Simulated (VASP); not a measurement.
InP: single point with r2SCAN

InP:

```xyz
2
Lattice="-0.0368 2.9170 2.9170 2.9170 -0.0368 2.9170 2.9170 2.9170 -0.0368" Properties=species:S:1:pos:R:3 pbc="T T T"
In   -0.0068   -0.0068   -0.0068
P     1.4561    1.4561    1.4561
```

This cell differs from its parent crystal: strain along [111] -1.9%.

```json
{
 "Program": "VASP 6.6.1",
 "Task": "single point",
 "Functional": "r2SCAN",
 "Potentials or basis": "VASP PAW PBE potentials, release 64 (In_d, P)",
 "Cutoff": "520 eV",
 "k mesh": "8 × 8 × 8",
 "Occupations": "gaussian, width 0.01 eV",
 "Spin": "no spin polarisation"
}
```

- Pressure: 1.2 GPa
- Largest force: 0.009 eV/Å
- Band gap on the k mesh: 1.05 eV

Forces in eV/Å, atoms in the order of the input:
```
In   0.005  0.005  0.005
P   -0.005 -0.005 -0.005
```

Stress tensor (GPa, compression positive):
```
1.19 0.56 0.56
0.56 1.19 0.56
0.56 0.56 1.19
```

Levels at points of the mesh, in eV from the valence-band top:
| k point | band 7 | band 8 | band 9 | band 10 | band 11 | band 12 |
| --- | --- | --- | --- | --- | --- | --- |
| (0.00, 0.00, 0.00) | -0.13 | -0.13 | 0.00 | 1.05 | 4.29 | 4.29 |
| (0.50, 0.00, 0.00) | -5.96 | -1.11 | -1.01 | 1.82 | 5.09 | 5.13 |
| (0.50, 0.50, 0.00) | -5.94 | -2.55 | -2.41 | 1.91 | 2.49 | 9.71 |
| (0.50, 0.50, 0.50) | -5.88 | -1.16 | -1.16 | 1.59 | 4.97 | 4.97 |

It took 2.2 min on 1 thread of Intel(R) Xeon(R) Platinum 8488C (Sapphire Rapids), with other jobs on the host, peak memory 0.22 GiB.

Caveat: the cell differs from its parent crystal (strain along [111] -1.9%); the PAW data sets were made with another functional, which shifts forces and pressure a little; spin-orbit coupling is left out, which moves the levels of the heavy elements.
